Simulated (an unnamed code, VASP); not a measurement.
**SiC5: VASP beside the unnamed code**

The input INCAR:

```
SYSTEM = SiC5
ALGO     = Normal         ! electronic algorithm
EDIFF    = 1E-7           ! SCF threshold, eV
EDIFFG   = -0.04          ! ionic threshold
ENCUT    = 1300           ! plane-wave cutoff, eV
GGA      = PE             ! functional
GGA_COMPAT= .False.      
IBRION   = 2              ! ionic algorithm
ISIF     = 3              ! what is computed and relaxed
ISMEAR   = 0              ! smearing method
LASPH    = .True.         ! aspherical terms in the spheres
LCHARG   = .False.        ! write CHGCAR
LREAL    = .False.        ! projectors in reciprocal space
LWAVE    = .False.        ! write WAVECAR
NELM     = 120            ! most SCF steps
NELMIN   = 4            
NSW      = 90             ! ionic steps
PREC     = Accurate       ! precision mode
SIGMA    = 0.1            ! smearing width, eV
```

The input KPOINTS:

```
k-points
0
Gamma
  6 6 4
  0 0 0
```

File POSCAR:

```
SiC5
1.0
    4.4056632600      0.0000000000      0.0000000000
   -2.2028316300      3.8154163000      0.0000000000
    0.0000000000      0.0000000000      4.1929650800
Si C
1 5
Direct
    0.0000000000      0.0000000000      0.5000000000
    0.3333333300      0.6666666700      0.5000000000
    0.0000000000      0.6707944300      0.0000000000
    0.6707944300      0.0000000000      0.0000000000
    0.3292055700      0.3292055700      0.0000000000
    0.6666666700      0.3333333300      0.5000000000
```

Input for the unnamed code:

```yaml
crystal:
  lattice:
    - [4.40566326, 0.0, 0.0]
    - [-2.20283163, 3.8154163, 0.0]
    - [0.0, 0.0, 4.19296508]
  atoms:
    - { symbol: Si, position: [0.0, 0.0, 0.5] }
    - { symbol: C, position: [0.33333333, 0.66666667, 0.5] }
    - { symbol: C, position: [0.0, 0.67079443, 0.0] }
    - { symbol: C, position: [0.67079443, 0.0, 0.0] }
    - { symbol: C, position: [0.32920557, 0.32920557, 0.0] }
    - { symbol: C, position: [0.66666667, 0.33333333, 0.5] }
basis:
  ecutwfc: 420
kpoints:
  mp_grid: { grid: [6, 6, 4] }
hamiltonian:
  xc: pbe
scf:
  occupations: { method: gaussian, width: 0.1 }
  lower_state_search: "off"
output:
  forces: true
  stress: true
  eigenvalues: true
relax:
  adjacent_minimum: "off"
  f_tol: 0.04
  max_steps: 70
  cell: { stress_tol: 0.4 }
```

Change from the starting cell: species swapped into the MgAu5 type (P-62m, No. 189).

Alike in both runs: task relaxation of cell and atoms; functional PBE; k mesh 6 × 6 × 4; occupations gaussian, width 0.1 eV; no spin polarisation.

```csv
,VASP,unnamed code
version,VASP 6.6.1,unnamed code
potentials or method,"VASP PAW PBE potentials, release 64 (Si, C_h)","scalar-relativistic, plane waves, PAW"
plane-wave cutoff (eV),1300,420
valence electrons in the cell,24,24
```

VASP gave:

| Property | Result |
| --- | --- |
| gap on the k mesh at the Fermi level, each at its own relaxed structure (eV) | none |
| relaxed volume (Å³/atom) | 11.56 |
| relaxed length of the cell vector where the two differ most in proportion (Å) | 6.245 |

**Question.** Estimate the unnamed code's values.

**Answer.** gap on the k mesh at the Fermi level, each at its own relaxed structure (eV): none; relaxed volume (Å³/atom): 13.80; relaxed length of the cell vector where the two differ most in proportion (Å): 7.436.

A gap of «none» marks a metal or a gap that the smearing closes. One of these differences is far larger than is usual between the two programs; its cause wasn't traced.

The k mesh is coarse, so the values compare programs but aren't converged.

Run times:

|  | VASP | unnamed code |
| --- | --- | --- |
| wall time | not given | 147 s |
| run on | 1 core | 1 thread |
| processor | AMD EPYC 9R14 (Zen 4) | Intel Xeon at 2.7 GHz |
| launch command | `mpirun -np 1 vasp_std > vasp.out` | `dft run input.yaml --threads 1 --pin off --max-ram 2560MiB --backend cpu --events-out ev --progress --plain --runs-dir out` |

Each run was timed once on a shared host, so it is rough. The unnamed code's time covers its whole relaxation, of 39 steps. The unnamed code was a development build. These times show the scale of the cost.
